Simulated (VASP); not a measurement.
# Re (P6_3/mmc) in VASP: notebook

Runs on Re. Level: RPBE. Tasks: single point.

Everything below comes from runs of VASP 6.6.1. Logs are shortened: lines on timing, memory, paths and dates and some standing lists are left out, and cuts for length are marked.

## (1) The cell of the first run

Symmetry: P6_3/mmc, No. 194, hexagonal system. Conventional cell: a = 2.670 Å, b = 2.670 Å, c = 4.308 Å, α = 90.00°, β = 90.00°, γ = 120.00°. Re (site symmetry -6m2) has 12 Re at 2.65 to 2.67 Å within 3.5 Å.

## (2) Single point, RPBE (13.30 Å³/atom)

INCAR

```
ALGO = Normal
EDIFF = 1E-6
ENCUT = 520
GGA = RP
ISIF = 2
ISMEAR = -1
LASPH = True
LCHARG = True
LELF = True
LREAL = False
LVHAR = True
LWAVE = False
NBANDS = 14
NELM = 100
PREC = Accurate
SIGMA = 0.1
```

KPOINTS

```
k-points
0
Gamma
  21 21 12
```

POSCAR

```
Re
1.0
    2.6701516546      0.0000000000      0.0000000000
   -1.3350758273      2.3124191649      0.0000000000
    0.0000000000      0.0000000000      4.3081667343
Re
2
Direct
    0.3333333333      0.6666666667      0.2500000000
    0.6666666667      0.3333333333      0.7500000000
```

Potentials or basis: VASP PAW PBE potentials, release 64 (Re).

The run is started by

```bash
$ cat potpaw_PBE.64/Re/POTCAR > POTCAR
$ mpirun -np 1 vasp_std > vasp.out
```

OUTCAR:

```text
EDIFF = 1E-6
   ENCUT = 520
   GGA = RP
   ISIF = 2
   ISMEAR = -1
   LASPH = True
   LREAL = False
   NELM = 100
   PREC = Accurate

 ion  position               nearest neighbor table
   1  0.333  0.667  0.250-   2 2.65   2 2.65   2 2.65   2 2.65   2 2.65   2 2.65
   2  0.667  0.333  0.750-   1 2.65   1 2.65   1 2.65   1 2.65   1 2.65   1 2.65

  LATTYP: Found a hexagonal cell.
 ALAT       =     2.6701516546
 C/A-ratio  =     1.6134539500

  Lattice vectors:

 A1 = (   2.6701516546,   0.0000000000,   0.0000000000)
 A2 = (  -1.3350758273,   2.3124191649,   0.0000000000)
 A3 = (   0.0000000000,   0.0000000000,   4.3081667343)

Analysis of symmetry for initial positions (statically):
=====================================================================
 Subroutine PRICEL returns:
 Original cell was already a primitive cell.

 Routine SETGRP: Setting up the symmetry group for a
 hexagonal supercell.

 Subroutine GETGRP returns: Found 24 space group operations
 (whereof 12 operations were pure point group operations)
 out of a pool of 24 trial point group operations.

The static configuration has the point symmetry D_3d.
 The point group associated with its full space group is D_6h.

Analysis of symmetry for dynamics (positions and initial velocities):
=====================================================================
 Subroutine PRICEL returns:
 Original cell was already a primitive cell.

 Routine SETGRP: Setting up the symmetry group for a
 hexagonal supercell.

 Subroutine GETGRP returns: Found 24 space group operations
 (whereof 12 operations were pure point group operations)
 out of a pool of 24 trial point group operations.

The dynamic configuration has the point symmetry D_3d.
 The point group associated with its full space group is D_6h.

 Subroutine INISYM returns: Found 24 space group operations
 (whereof 12 operations are pure point group operations),
 and found     1 'primitive' translations

----------------------------------------------------------------------------------------

                                     Primitive cell

  volume of cell :      26.6008

  direct lattice vectors                    reciprocal lattice vectors
     2.670151655  0.000000000  0.000000000     0.374510563  0.216223774  0.000000000
    -1.335075827  2.312419165  0.000000000     0.000000000  0.432447549  0.000000000
     0.000000000  0.000000000  4.308166734     0.000000000  0.000000000  0.232117293

  length of vectors
     2.670151655  2.670151655  4.308166734     0.432447549  0.432447549  0.232117293

  position of ions in fractional coordinates (direct lattice)
     0.333333333  0.666666667  0.250000000
     0.666666667  0.333333333  0.750000000

  ion indices of the primitive-cell ions
   primitive index   ion index
                 1           1
                 2           2

----------------------------------------------------------------------------------------

 KPOINTS: k-points

Automatic generation of k-mesh.
 Grid dimensions read from file:
 generate k-points for:   21   21   12

 Generating k-lattice:

  Cartesian coordinates                     Fractional coordinates (reciprocal lattice)
     0.017833836  0.010296370  0.000000000     0.047619048 -0.000000000  0.000000000
     0.000000000  0.020592740  0.000000000     0.000000000  0.047619048  0.000000000
     0.000000000  0.000000000  0.019343108     0.000000000  0.000000000  0.083333333

  Length of vectors
     0.020592740  0.020592740  0.019343108

  Shift w.r.t. Gamma in fractional coordinates (k-lattice)
     0.000000000  0.000000000  0.000000000

 Subroutine IBZKPT returns following result:
 ===========================================

 Found    336 irreducible k-points:

 Following reciprocal coordinates:
            Coordinates               Weight
  0.000000  0.000000  0.000000      1.000000
  0.047619  0.000000  0.000000      6.000000
  0.095238  0.000000  0.000000      6.000000
  0.142857  0.000000  0.000000      6.000000
  0.190476  0.000000  0.000000      6.000000
  0.238095  0.000000  0.000000      6.000000
[... 16 lines left out ...]
  0.142857  0.095238  0.000000     12.000000
  0.190476  0.095238  0.000000     12.000000
 [... further k-points ...]
   k-points           NKPTS =    336   k-points in BZ     NKDIM =    336   number of bands    NBANDS=     14
   number of dos      NEDOS =    301   number of ions     NIONS =      2
   total plane-waves  NPLWV =  12800
   dimension x,y,z NGX =    20 NGY =   20 NGZ =   32
   dimension x,y,z NGXF=    40 NGYF=   40 NGZF=   64
   ions per type =               2
   NGX,Y,Z   is equivalent  to a cutoff of  12.45, 12.45, 12.35 a.u.
   NGXF,Y,Z  is equivalent  to a cutoff of  24.90, 24.90, 24.70 a.u.
 SYSTEM =  unknown system
   PREC   = accura    normal or accurate (medium, high low for compatibility)
   ISTART =      0    job   : 0-new  1-cont  2-samecut
   ICHARG =      2    charge: 1-file 2-atom 10-const
   ISPIN  =      1    spin polarized calculation?
   LNONCOLLINEAR =      F non collinear calculations
   LSORBIT =      F    spin-orbit coupling
   LASPH  =      T    aspherical Exc in radial PAW
   ENCUT  =  520.0 eV  38.22 Ry    6.18 a.u.   4.96  4.96  8.01*2*pi/ulx,y,z
   NELM   =    100;   NELMIN=  2; NELMDL= -5     # of ELM steps
   EDIFF  = 0.1E-05   stopping-criterion for ELM
   LREAL  =      F    real-space projection
   EDIFFG = 0.1E-04   stopping-criterion for IOM
   NSW    =      0    number of steps for IOM
   IBRION =     -1    ionic relax: 0-MD 1-quasi-New 2-CG
   NFREE  =      0    steps in history (QN), initial steepest desc. (CG)
   ISIF   =      2    stress and relaxation
   ISYM   =      2    0-nonsym 1-usesym 2-fastsym
   POTIM  = 0.5000    time-step for ionic-motion
   TEBEG  =    0.0;   TEEND  =   0.0 temperature during run
   PSTRESS=    0.0 pullay stress
   NELECT =      14.0000    total number of electrons
   NUPDOWN=      -1.0000    fix difference up-down
   EMIN   =  10.00;   EMAX   =-10.00  energy-range for DOS
   EFERMI =   0.00;   METHOD = LEGACY
   ISMEAR =    -1;   SIGMA  =   0.10  broadening in eV -4-tet -1-fermi 0-gaus
   EFERMI_NEDOS =   21; number of points for ismear=-14 and -15
   IALGO  =     38    algorithm
   IMIX   =      4    mixing-type and parameters
     AMIX     =   0.40;   BMIX     =  1.00
     AMIX_MAG =   1.60;   BMIX_MAG =  1.00
  volume/ion in A,a.u.               =      13.30        89.76
  Fermi-wavevector in a.u.,A,eV,Ry     =   1.321760  2.497764 23.770041  1.747049
  Thomas-Fermi vector in A             =   2.451490
   LORBIT       =      0    0 simple, 1 ext, 2 COOP (PROOUT), +10 PAW based schemes
   GGA     = RP    functional components
   LHFCALC =     F    Hartree Fock is set to
   AEXX    =    0.0000 exact exchange contribution
   IVDW    =     0    specifies the selected vdW correction
   LEPSILON=     F    determine dielectric tensor
   LRPA    =     F    only Hartree local field effects (RPA)
 non-spin polarized calculation
  energy-cutoff  :      520.00
  volume of cell :       26.60
 maximum number of plane-waves:       744
 NGX is ok and might be reduce to    20

 number of electron      13.9999999 magnetization

 Free energy of the ion-electron system (eV)
  ---------------------------------------------------
  ext. energy  EPLUGINS =         0.00000000
  ---------------------------------------------------
  free energy    TOTEN  =       -23.06435967 eV

  energy without entropy =      -23.01671092  energy(sigma->0) =      -23.04053530

 E-fermi :   9.2732     XC(G=0): -14.2718

 val. band max:        9.2711702965   @ k =   0.2857   0.0000   0.5000
 cond. band min:       9.2741550312   @ k =   0.4762   0.0476   0.5000
 fundamental gap:      0.0029847347
 Fermi energy:         9.2732051901

 k-point     1 :       0.0000    0.0000    0.0000
  band No.  band energies     occupation
      1      -1.2919      2.00000
      2       1.8651      2.00000
      3       7.3940      2.00000
      4       7.3940      2.00000
      5       7.4251      2.00000
      6       8.3823      1.99973
      7       8.3823      1.99973
      8       9.4471      0.29883
      9       9.4471      0.29883
     10      10.1461      0.00032
     11      13.1149      0.00000
     12      13.1149      0.00000
     13      20.7033      0.00000
     14      23.4718      0.00000

 k-point     2 :       0.0476    0.0000    0.0000
  band No.  band energies     occupation
      1      -1.1864      2.00000
      2       1.9648      2.00000
      3       7.0448      2.00000
      4       7.4917      2.00000
      5       7.7356      2.00000
      6       8.3018      1.99988
      7       8.4753      1.99932
      8       9.2676      1.02811
      9       9.3593      0.59409
     10       9.7989      0.01037
     11      13.1788      0.00000
     12      13.6389      0.00000
     13      20.7180      0.00000
     14      23.7169      0.00000

 k-point     3 :       0.0952    0.0000    0.0000
  band No.  band energies     occupation
      1      -0.8774      2.00000
      2       2.2494      2.00000
      3       6.6260      2.00000
      4       7.7826      2.00000
      5       7.9850      1.99999
      6       8.1713      1.99997
      7       8.5102      1.99903
      8       8.7514      1.98922
      9       9.1225      1.63720
     10       9.4520      0.28662
     11      13.3449      0.00000
     12      14.7441      0.00000
     13      20.7282      0.00000
     14      24.4166      0.00000
[... 324 lines left out ...]
 k-point    23 :       0.1429    0.0952    0.0000
  band No.  band energies     occupation
      1       0.5118      2.00000
      2       3.3661      2.00000
      3       5.5505      2.00000
      4       6.3176      2.00000
      5       7.3989      2.00000
      6       7.8381      2.00000
      7       8.9341      1.93484
      8       9.2066      1.32109
      9       9.3088      0.82385
     10      10.3066      0.00007
     11      13.7012      0.00000
     12      17.9335      0.00000
     13      20.4201      0.00000
     14      26.7577      0.00000

 k-point    24 :       0.1905    0.0952    0.0000
  band No.  band energies     occupation
      1       1.2092      2.00000
      2       3.6638      2.00000
      3       5.3812      2.00000
      4       5.5157      2.00000
      5       7.2524      2.00000
      6       7.5053      2.00000
      7       8.9397      1.93126
      8       9.4483      0.29590
      9      10.1616      0.00028
     10      11.1699      0.00000
     11      13.8272      0.00000
     12      19.2029      0.00000
     13      20.1758      0.00000
     14      26.1631      0.00000

 [... further k-points ...]

------------------------ aborting loop because EDIFF is reached ----------------------------------------

  FORCE on cell =-STRESS in cart. coord.  units (eV):
  Direction    XX          YY          ZZ          XY          YZ          ZX
  --------------------------------------------------------------------------------------
  -------------------------------------------------------------------------------------
  Total        9.9603627      9.9603627     10.0349216      0.0000000      0.0000000      0.0000000
  in kB      599.9164149    599.9164149    604.4071263      0.0000000      0.0000000      0.0000000
  external PRESSURE =     601.4133187 kB  Pullay stress =       0.0000000 kB

 VOLUME and BASIS-vectors are now :
 -----------------------------------------------------------------------------
  energy-cutoff  :      520.00
  volume of cell :       26.60
      direct lattice vectors                 reciprocal lattice vectors
     2.670151655  0.000000000  0.000000000     0.374510563  0.216223774  0.000000000
    -1.335075827  2.312419165  0.000000000     0.000000000  0.432447549  0.000000000
     0.000000000  0.000000000  4.308166734     0.000000000  0.000000000  0.232117293

 POSITION                                       TOTAL-FORCE (eV/Angst)
 -----------------------------------------------------------------------------------
     -0.00000      1.54161      1.07704        -0.000000      0.000000      0.000000
      1.33508      0.77081      3.23113         0.000000     -0.000000      0.000000
 -----------------------------------------------------------------------------------
    total drift:                               -0.000000      0.000000     -0.000000

  FREE ENERGIE OF THE ION-ELECTRON SYSTEM (eV)
  ---------------------------------------------------
  free  energy   TOTEN  =       -23.0643596695 eV

  energy  without entropy=      -23.0167109209  energy(sigma->0) =      -23.04053530
```

Wall time 2.9 min (1 thread of AMD EPYC 7R13, shared host); peak memory 0.23 GiB.

Results:

* Free energy: -23.0644 eV
* Pressure: 60.1 GPa
* Band gap on the k mesh: zero (bands 7 and 8 overlap by 3.91 eV)

Caveat: the cell stands under pressure; the PAW data sets were made with another functional, which shifts forces and pressure a little; spin-orbit coupling is left out, which moves the levels of the heavy elements.

## (3) Single point, RPBE (13.90 Å³/atom)

This run uses another cell than the first one, of 13.90 Å³/atom.

INCAR

```
PREC = Accurate
ENCUT = 520
EDIFF = 1E-6
ISMEAR = -1
SIGMA = 0.1
LREAL = False
LASPH = True
NELM = 80
ALGO = Normal
ISIF = 2
LWAVE = False
LCHARG = False
GGA = RP
NBANDS = 14
```

KPOINTS

```
Automatic mesh
0
Gamma
  21 21 12
```

POSCAR

```
Re
1.0
    2.7100105408      0.0000000000      0.0000000000
   -1.3550052704      2.3469379728      0.0000000000
    0.0000000000      0.0000000000      4.3724772116
Re
2
Direct
    0.3333333333      0.6666666667      0.2500000000
    0.6666666667      0.3333333333      0.7500000000
```

Potentials or basis: VASP PAW PBE potentials, release 64 (Re).

The run is started by

```bash
$ cat potpaw_PBE.64/Re/POTCAR > POTCAR
$ mpirun -np 1 vasp_std > vasp.out
```

It took 3.1 min on 1 thread of AMD EPYC 7R13, shared host; peak memory 0.24 GiB.

It converged, with:

```
Free energy            : -23.4217 eV
Pressure               : 35.2 GPa
Band gap on the k mesh : zero (bands 7 and 8 overlap by 3.59 eV)
```

Stress tensor (GPa, compression positive):
```
35.14  0.00  0.00
 0.00 35.14  0.00
 0.00  0.00 35.43
```

Levels at points of the mesh, in eV from the Fermi level:
| k point | band 5 | band 6 | band 7 | band 8 | band 9 | band 10 |
| --- | --- | --- | --- | --- | --- | --- |
| (0.00, 0.00, 0.00) | -1.72 | -0.82 | -0.82 | 0.18 | 0.18 | 0.74 |
| (0.00, 0.00, 0.50) | -1.88 | -1.88 | -1.88 | -1.88 | 2.77 | 2.77 |

Caveat: the cell stands under pressure; the PAW data sets were made with another functional, which shifts forces and pressure a little; spin-orbit coupling is left out, which moves the levels of the heavy elements.
